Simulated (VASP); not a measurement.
# AlP in VASP: further runs

Runs on AlP. Level: PBE+D3(BJ). Tasks: single point.

All numbers are computed with VASP 6.6.1; they aren't measurements. Logs are shortened: lines on timing, memory, paths and dates and some standing lists are left out, and cuts for length are marked.

## Step 1: The cell of the first run

The cell holds a slab with vacuum, 4 atoms: a = 3.926 Å, b = 3.926 Å, c = 17.518 Å, α = 90.00°, β = 90.00°, γ = 120.00°.

## Step 2: Single point, PBE+D3(BJ) (layers slid over each other)

File INCAR:

```
PREC     = Accurate       # precision mode
ENCUT    = 400            # plane-wave cutoff, eV
EDIFF    = 1E-6           # SCF threshold, eV
ISMEAR   = 0              # smearing method
SIGMA    = 0.05           # smearing width, eV
LREAL    = F              # projectors in reciprocal space
LASPH    = T              # aspherical terms in the spheres
NELM     = 120            # most SCF steps
ALGO     = Normal         # electronic algorithm
ISIF     = 2              # what is computed and relaxed
LWAVE    = F              # write WAVECAR
LCHARG   = F              # write CHGCAR
LDIPOL   = T            
IDIPOL   = 3            
DIPOL    = 0.5 0.5 0.367
GGA      = PE             # functional
IVDW     = 12             # dispersion correction
NBANDS   = 16             # bands
GGA_COMPAT= F            
NELMDL   = -8
```

File KPOINTS:

```
Automatic mesh
0
Gamma
  9 9 1
```

File POSCAR:

```
AlP
1.0
    3.9263056458      0.0000000000      0.0000000000
   -1.9631528229      3.4002804323      0.0000000000
    0.0000000000      0.0000000000     17.5175017991
Al P
2 2
Direct
    0.3333333333      0.6666666667      0.2573854966
    0.6666666667      1.3333333333      0.4776652456
    0.6666666667      0.3333333333      0.2568859448
    1.0000000000      1.0000000000      0.4771656938
```

Potentials or basis: VASP PAW PBE potentials, release 64 (Al, P).

The run is started by

```bash
cat potpaw_PBE.64/Al/POTCAR potpaw_PBE.64/P/POTCAR > POTCAR
mpirun -np 1 vasp_std > vasp.out
```

OUTCAR:

```text
PREC = Accurate
   ENCUT = 400
   EDIFF = 1E-6
   ISMEAR = 0
   LREAL = F
   LASPH = T
   NELM = 120
   ISIF = 2
   GGA = PE
   IVDW = 12
   NELMDL = -8
 IVDW          = 12

 ion  position               nearest neighbor table
   1  0.333  0.667  0.257-   3 2.27   3 2.27   3 2.27
   2  0.667  0.333  0.478-   4 2.27   4 2.27   4 2.27
   3  0.667  0.333  0.257-   1 2.27   1 2.27   1 2.27
   4  0.000  0.000  0.477-   2 2.27   2 2.27   2 2.27

  LATTYP: Found a hexagonal cell.
 ALAT       =     3.9263056458
 C/A-ratio  =     4.4615736469

  Lattice vectors:

 A1 = (   3.9263056458,   0.0000000000,   0.0000000000)
 A2 = (  -1.9631528229,   3.4002804323,   0.0000000000)
 A3 = (   0.0000000000,   0.0000000000,  17.5175017991)

Analysis of symmetry for initial positions (statically):
=====================================================================
 Subroutine PRICEL returns:
 Original cell was already a primitive cell.

 Routine SETGRP: Setting up the symmetry group for a
 hexagonal supercell.

 Subroutine GETGRP returns: Found  6 space group operations
 (whereof  6 operations were pure point group operations)
 out of a pool of 24 trial point group operations.

The static configuration has the point symmetry C_3v.

Analysis of symmetry for dynamics (positions and initial velocities):
=====================================================================
 Subroutine PRICEL returns:
 Original cell was already a primitive cell.

 Routine SETGRP: Setting up the symmetry group for a
 hexagonal supercell.

 Subroutine GETGRP returns: Found  6 space group operations
 (whereof  6 operations were pure point group operations)
 out of a pool of 24 trial point group operations.

The dynamic configuration has the point symmetry C_3v.

 Subroutine INISYM returns: Found  6 space group operations
 (whereof  6 operations are pure point group operations),
 and found     1 'primitive' translations

----------------------------------------------------------------------------------------

                                     Primitive cell

  volume of cell :     233.8681

  direct lattice vectors                    reciprocal lattice vectors
     3.926305646  0.000000000  0.000000000     0.254692347  0.147046695  0.000000000
    -1.963152823  3.400280432  0.000000000     0.000000000  0.294093390  0.000000000
     0.000000000  0.000000000 17.517501799     0.000000000  0.000000000  0.057085766

[... 83 lines left out ...]
   TEBEG  =    0.0;   TEEND  =   0.0 temperature during run
   PSTRESS=    0.0 pullay stress
   NELECT =      16.0000    total number of electrons
   NUPDOWN=      -1.0000    fix difference up-down
   EMIN   =  10.00;   EMAX   =-10.00  energy-range for DOS
   EFERMI =   0.00;   METHOD = LEGACY
   ISMEAR =     0;   SIGMA  =   0.05  broadening in eV -4-tet -1-fermi 0-gaus
   EFERMI_NEDOS =   21; number of points for ismear=-14 and -15
   IALGO  =     38    algorithm
   IMIX   =      4    mixing-type and parameters
     AMIX     =   0.40;   BMIX     =  1.00
     AMIX_MAG =   1.60;   BMIX_MAG =  1.00
  volume/ion in A,a.u.               =      58.47       394.55
  Fermi-wavevector in a.u.,A,eV,Ry     =   0.669563  1.265290  6.099682  0.448314
  Thomas-Fermi vector in A             =   1.744815
   LORBIT       =      0    0 simple, 1 ext, 2 COOP (PROOUT), +10 PAW based schemes
   GGA     = PE    functional components
   LHFCALC =     F    Hartree Fock is set to
   AEXX    =    0.0000 exact exchange contribution
   IVDW    =    12    specifies the selected vdW correction
   LEPSILON=     F    determine dielectric tensor
   LRPA    =     F    only Hartree local field effects (RPA)
 non-spin polarized calculation
 Gauss-broadening in eV      SIGMA  =   0.05
  energy-cutoff  :      400.00
  volume of cell :      233.87
 maximum number of plane-waves:      4281
 NGX is ok and might be reduce to    28
   NGX = 13   NGY = 13   NGZ = 57

 dipolmoment           0.000000      0.000000     -0.000007 electrons x Angstroem

 number of electron      16.0000002 magnetization

 dipolmoment           0.000000      0.000000      0.021553 electrons x Angstroem

 Free energy of the ion-electron system (eV)
  ---------------------------------------------------
  ext. energy  EPLUGINS =         0.00000000
  ---------------------------------------------------
  free energy    TOTEN  =       -18.72477473 eV

  energy without entropy =      -18.72477473  energy(sigma->0) =      -18.72477473

 E-fermi :  -1.5330     XC(G=0):  -4.1506

 val. band max:       -1.7782315034   @ k =   0.3333   0.3333   0.0000
 cond. band min:       0.2388017978   @ k =   0.4444  -0.0000   0.0000
 fundamental gap:      2.0170333012
 Fermi energy:        -1.5329972079

 k-point     1 :       0.0000    0.0000    0.0000
  band No.  band energies     occupation
      1     -12.6731      2.00000
      2     -12.3170      2.00000
      3      -4.4444      2.00000
      4      -3.1165      2.00000
      5      -2.9651      2.00000
      6      -2.9651      2.00000
[... 205 lines left out ...]
      3      -7.0895      2.00000
      4      -6.7984      2.00000
      5      -5.5258      2.00000
      6      -5.2424      2.00000
[... 8 lines left out ...]
     15       4.3591      0.00000
     16       4.8918      0.00000

------------------------ aborting loop because EDIFF is reached ----------------------------------------

 vacuum level on the upper side and lower side of the slab       (xc-potential included)         0.002        -0.279

 Edisp (eV)   -0.70571

 E8    (eV) :    -0.3014

  FORCE on cell =-STRESS in cart. coord.  units (eV):
  Direction    XX          YY          ZZ          XY          YZ          ZX
  --------------------------------------------------------------------------------------
  -------------------------------------------------------------------------------------
  Total      -0.04218    -0.04218    -0.76329    -0.00000    -0.00000     0.00000
  in kB      -0.28897    -0.28897    -5.22914    -0.00000    -0.00000     0.00000
  external pressure =       -1.94 kB  Pullay stress =        0.00 kB

 VOLUME and BASIS-vectors are now :
 -----------------------------------------------------------------------------
  energy-cutoff  :      400.00
  volume of cell :      233.87
      direct lattice vectors                 reciprocal lattice vectors
     3.926305646  0.000000000  0.000000000     0.254692347  0.147046695  0.000000000
    -1.963152823  3.400280432  0.000000000     0.000000000  0.294093390  0.000000000
     0.000000000  0.000000000 17.517501799     0.000000000  0.000000000  0.057085766

 POSITION                                       TOTAL-FORCE (eV/Angst)
 -----------------------------------------------------------------------------------
     -0.00000      2.26685      4.50875        -0.000000      0.000000      0.129886
      1.96315      1.13343      8.36750         0.000000     -0.000000     -0.209262
      1.96315      1.13343      4.50000        -0.000000      0.000000      0.062575
      0.00000      0.00000      8.35875        -0.000000      0.000000      0.016802
 -----------------------------------------------------------------------------------
    total drift:                                0.000000     -0.000000     -0.000089

  FREE ENERGIE OF THE ION-ELECTRON SYSTEM (eV)
  ---------------------------------------------------
  free  energy   TOTEN  =       -19.4304879754 eV

  energy  without entropy=      -19.4304879754  energy(sigma->0) =      -19.43048798

 vacuum level on the upper side and lower side of the slab         3.519         3.229
```

OSZICAR:

```text
N       E                     dE             d eps       ncg     rms          rms(c)
DAV:   1     0.606918718257E+02    0.60692E+02   -0.42359E+03   384   0.571E+02
DAV:   2    -0.122050973051E+02   -0.72897E+02   -0.65680E+02   536   0.117E+02
DAV:   3    -0.197217354233E+02   -0.75166E+01   -0.74245E+01   544   0.386E+01
[... 16 lines left out ...]
DAV:  20    -0.187247137379E+02   -0.96489E-04   -0.61732E-06   464   0.830E-03    0.184E-03
DAV:  21    -0.187247634802E+02   -0.49742E-04   -0.23826E-06   496   0.443E-03    0.281E-03
DAV:  22    -0.187247719899E+02   -0.85097E-05   -0.25732E-07   416   0.155E-03    0.240E-03
DAV:  23    -0.187247744816E+02   -0.24917E-05   -0.23606E-07   400   0.156E-03    0.371E-04
DAV:  24    -0.187247747327E+02   -0.25109E-06   -0.28015E-08   408   0.719E-04
   1 F= -.19430488E+02 E0= -.19430488E+02  d E =-.248692E-13
```

Wall time 54 s (1 thread of Intel Xeon Platinum 8124M at 3.00GHz (Skylake/Cascade Lake), shared host); peak memory 0.29 GiB.

Results:

| Item | Value |
| --- | --- |
| Free energy | -19.4305 eV |
| Largest force | 0.209 eV/Å |
| Band gap on the k mesh | 2.02 eV (least direct gap 2.23 eV) |
| Dispersion energy per atom | -0.176 eV |

Forces on the atoms (eV/Å):
```
Al   0.000  0.000  0.130
Al   0.000  0.000 -0.209
P    0.000  0.000  0.063
P    0.000  0.000  0.017
```

Levels at points of the mesh, in eV from the valence-band top:
| k point | band 5 | band 6 | band 7 | band 8 | band 9 | band 10 | band 11 | band 12 |
| --- | --- | --- | --- | --- | --- | --- | --- | --- |
| (0.00, 0.00, 0.00) | -1.19 | -1.19 | -0.88 | -0.88 | 2.16 | 2.60 | 4.33 | 4.33 |

Caveat: the cell differs from its parent crystal (layers slid over each other).

## Step 3: Single point, PBE+D3(BJ) (layers slid over each other)

File INCAR:

```
SYSTEM = AlP
PREC = Accurate
ENCUT = 400
EDIFF = 1E-6
ISMEAR = 0
SIGMA = 0.05
LREAL = .False.
LASPH = .True.
NELM = 120
ALGO = Normal
ISIF = 2
LWAVE = .False.
LCHARG = .True.
LDIPOL = .True.
IDIPOL = 3
DIPOL = 0.5 0.5 0.367
GGA = PE
IVDW = 12
LELF = .True.
LVHAR = .True.
LVACPOTAV = .True.
NBANDS = 16
GGA_COMPAT = .False.
NELMDL = -8
```

File KPOINTS:

```
regular mesh
0
Gamma
  9 9 1
  0 0 0
```

File POSCAR:

```
AlP
1.0
    3.9263056458      0.0000000000      0.0000000000
   -1.9631528229      3.4002804323      0.0000000000
    0.0000000000      0.0000000000     17.5175017991
Al P
2 2
Direct
    0.3333333333      0.6666666667      0.2573854966
    1.0000000000      1.0000000000      0.4776652456
    0.6666666667      0.3333333333      0.2568859448
    1.3333333333      0.6666666667      0.4771656938
```

Potentials or basis: VASP PAW PBE potentials, release 64 (Al, P).

The run is started by

```bash
cat potpaw_PBE.64/Al/POTCAR potpaw_PBE.64/P/POTCAR > POTCAR
mpirun -np 1 vasp_std > vasp.out
```

OUTCAR:

```text
SYSTEM = AlP
   PREC = Accurate
   ENCUT = 400
   EDIFF = 1E-6
   ISMEAR = 0
   LREAL = .False.
   LASPH = .True.
   NELM = 120
   ISIF = 2
   GGA = PE
   IVDW = 12
   NELMDL = -8
 IVDW          = 12

 ion  position               nearest neighbor table
   1  0.333  0.667  0.257-   3 2.27   3 2.27   3 2.27
   2  0.000  0.000  0.478-   4 2.27   4 2.27   4 2.27
   3  0.667  0.333  0.257-   1 2.27   1 2.27   1 2.27
   4  0.333  0.667  0.477-   2 2.27   2 2.27   2 2.27

  LATTYP: Found a hexagonal cell.
 ALAT       =     3.9263056458
 C/A-ratio  =     4.4615736469

  Lattice vectors:

 A1 = (   3.9263056458,   0.0000000000,   0.0000000000)
 A2 = (  -1.9631528229,   3.4002804323,   0.0000000000)
 A3 = (   0.0000000000,   0.0000000000,  17.5175017991)

Analysis of symmetry for initial positions (statically):
=====================================================================
 Subroutine PRICEL returns:
 Original cell was already a primitive cell.

 Routine SETGRP: Setting up the symmetry group for a
 hexagonal supercell.

 Subroutine GETGRP returns: Found  6 space group operations
 (whereof  6 operations were pure point group operations)
 out of a pool of 24 trial point group operations.

The static configuration has the point symmetry C_3v.

Analysis of symmetry for dynamics (positions and initial velocities):
=====================================================================
 Subroutine PRICEL returns:
 Original cell was already a primitive cell.

 Routine SETGRP: Setting up the symmetry group for a
 hexagonal supercell.

 Subroutine GETGRP returns: Found  6 space group operations
 (whereof  6 operations were pure point group operations)
 out of a pool of 24 trial point group operations.

The dynamic configuration has the point symmetry C_3v.

 Subroutine INISYM returns: Found  6 space group operations
 (whereof  6 operations are pure point group operations),
 and found     1 'primitive' translations

[... 111 lines left out ...]
   LHFCALC =     F    Hartree Fock is set to
   AEXX    =    0.0000 exact exchange contribution
   IVDW    =    12    specifies the selected vdW correction
   LEPSILON=     F    determine dielectric tensor
   LRPA    =     F    only Hartree local field effects (RPA)
 non-spin polarized calculation
 Gauss-broadening in eV      SIGMA  =   0.05
  energy-cutoff  :      400.00
  volume of cell :      233.87
 maximum number of plane-waves:      4281
 NGX is ok and might be reduce to    28
   NGX = 13   NGY = 13   NGZ = 57

 number of electron      16.0000000 magnetization

 dipolmoment           0.000000      0.000000     -0.028777 electrons x Angstroem

 Free energy of the ion-electron system (eV)
  ---------------------------------------------------
  ext. energy  EPLUGINS =         0.00000000
  ---------------------------------------------------
  free energy    TOTEN  =       -18.72624742 eV

  energy without entropy =      -18.72624742  energy(sigma->0) =      -18.72624742

 E-fermi :  -1.5438     XC(G=0):  -4.1504

 val. band max:       -1.7525657625   @ k =   0.3333   0.3333   0.0000
 cond. band min:       0.2384359471   @ k =   0.4444  -0.0000   0.0000
 fundamental gap:      1.9910017097
 Fermi energy:        -1.5438073801

 k-point     1 :       0.0000    0.0000    0.0000
  band No.  band energies     occupation
      1     -12.6961      2.00000
      2     -12.2950      2.00000
      3      -4.4527      2.00000
      4      -3.1100      2.00000
      5      -2.9915      2.00000
      6      -2.9915      2.00000
[... 205 lines left out ...]
      3      -7.1155      2.00000
      4      -6.7732      2.00000
      5      -5.5520      2.00000
      6      -5.2167      2.00000
[... 8 lines left out ...]
     15       4.3351      0.00000
     16       4.8979      0.00000

------------------------ aborting loop because EDIFF is reached ----------------------------------------

 Edisp (eV)   -0.70563

 E8    (eV) :    -0.3014

  FORCE on cell =-STRESS in cart. coord.  units (eV):
  Direction    XX          YY          ZZ          XY          YZ          ZX
  --------------------------------------------------------------------------------------
  -------------------------------------------------------------------------------------
  Total      -0.03792    -0.03792    -0.77234    -0.00000     0.00000    -0.00000
  in kB      -0.25976    -0.25976    -5.29116    -0.00000     0.00000    -0.00000
  external pressure =       -1.94 kB  Pullay stress =        0.00 kB

 VOLUME and BASIS-vectors are now :
 -----------------------------------------------------------------------------
  energy-cutoff  :      400.00
  volume of cell :      233.87
      direct lattice vectors                 reciprocal lattice vectors
     3.926305646  0.000000000  0.000000000     0.254692347  0.147046695  0.000000000
    -1.963152823  3.400280432  0.000000000     0.000000000  0.294093390  0.000000000
     0.000000000  0.000000000 17.517501799     0.000000000  0.000000000  0.057085766

 POSITION                                       TOTAL-FORCE (eV/Angst)
 -----------------------------------------------------------------------------------
     -0.00000      2.26685      4.50875         0.000000      0.000000      0.211039
      0.00000      0.00000      8.36750        -0.000000     -0.000000     -0.130881
      1.96315      1.13343      4.50000         0.000000      0.000000     -0.015839
     -0.00000      2.26685      8.35875         0.000000      0.000000     -0.064319
 -----------------------------------------------------------------------------------
    total drift:                               -0.000000      0.000000     -0.000186

  FREE ENERGIE OF THE ION-ELECTRON SYSTEM (eV)
  ---------------------------------------------------
  free  energy   TOTEN  =       -19.4318814948 eV

  energy  without entropy=      -19.4318814948  energy(sigma->0) =      -19.43188149

 vacuum level on the upper side and lower side of the slab         3.297         3.687
```

stdout:

```text
POSCAR found type information on POSCAR AlP
 POSCAR found :  2 types and       4 ions
 scaLAPACK will be used
 LDA part: xc-table for (Slater+PW92), standard interpolation
 POSCAR, INCAR and KPOINTS ok, starting setup
 FFT: planning ... GRIDC
 FFT: planning ... GRID_SOFT
 FFT: planning ... GRID
 WAVECAR not read
 entering main loop
 -----------------------------------------------------------------------------
|                                                                             |
|           W    W    AA    RRRRR   N    N  II  N    N   GGGG   !!!           |
|           W    W   A  A   R    R  NN   N  II  NN   N  G    G  !!!           |
|           W    W  A    A  R    R  N N  N  II  N N  N  G       !!!           |
|           W WW W  AAAAAA  RRRRR   N  N N  II  N  N N  G  GGG   !            |
|           WW  WW  A    A  R   R   N   NN  II  N   NN  G    G                |
|           W    W  A    A  R    R  N    N  II  N    N   GGGG   !!!           |
|                                                                             |
|     Did not find any points to average over, which means that no vacuum     |
|     field-free region was found. Please increase the size of  your cell     |
|     in the dimension of the dipole correction to obtain accurate            |
|     workfunction values.                                                    |
|                                                                             |
 -----------------------------------------------------------------------------
```

Run time: 52 s. Hardware: 1 thread of Intel Xeon Platinum 8124M at 3.00GHz (Skylake/Cascade Lake), shared host; peak memory 0.29 GiB.

Results:

- Free energy: -19.4319 eV
- Largest force: 0.211 eV/Å
- Band gap on the k mesh: 1.99 eV (least direct gap 2.22 eV)
- Dispersion energy per atom: -0.176 eV

Forces in eV/Å, atoms in the order of the input:
```
Al   0.000  0.000  0.211
Al   0.000  0.000 -0.131
P    0.000  0.000 -0.016
P    0.000  0.000 -0.064
```

Caveat: the cell differs from its parent crystal (layers slid over each other).
